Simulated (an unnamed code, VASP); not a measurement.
# CuO in VASP and in the unnamed code

```
CELL_PARAMETERS angstrom
2.34044 -1.71078 -0.02293
2.31974 1.68246 -0.01014
-0.89088 0.02409 5.07863
ATOMIC_POSITIONS crystal
Cu 0.99173 0.49395 0.99449
Cu 0.49091 0.98042 0.49879
O 0.57340 0.39839 0.25770
O 0.39187 0.56104 0.73971
```

Change from the starting cell: kmesh displaced: [6, 6, 4] Gamma-centred.

Alike in both runs: task single point; functional PBE; k mesh 6 × 6 × 4; occupations gaussian, width 0.1 eV; no spin polarisation.

```csv
,VASP,unnamed code
version,VASP 6.6.1,unnamed code
potentials or method,"VASP PAW PBE potentials, release 64 (Cu_sv_GW, O)","scalar-relativistic, plane waves, PAW"
plane-wave cutoff (eV),820,420
valence electrons in the cell,50,50
```

```tsv
	VASP	unnamed code	unnamed code less VASP
gap on the k mesh at the Fermi level (eV)	none	none	-
pressure (GPa)	6.2	7.2	+1.00
traceless stress, the component that is largest in VASP (GPa)	2.20	2.18	-0.020
rms of the force components (eV/Å)	0.332	0.331	-0.0010
```

Atom by atom the forces differ by 0.005 eV/Å (rms over components). A gap of «none» marks a metal or a gap that the smearing closes.

The k mesh is coarse, so the values compare programs but aren't converged.

Time and hardware:

|  | VASP | unnamed code |
| --- | --- | --- |
| wall time | not given | 7 s |
| run on | 1 core | 1 thread |
| processor | Intel Xeon 6975P-C (Granite Rapids) | Arm Neoverse V2 |
| launch command | `mpirun -np 1 vasp_std > vasp.out` | `dft run input.yaml --threads 1 --pin off --max-ram 2560MiB --backend cpu --events-out ev --progress --plain --runs-dir out` |

Each run was timed once on a shared host, so it is rough. A time includes anything else that the run computed. The unnamed code was a development build.
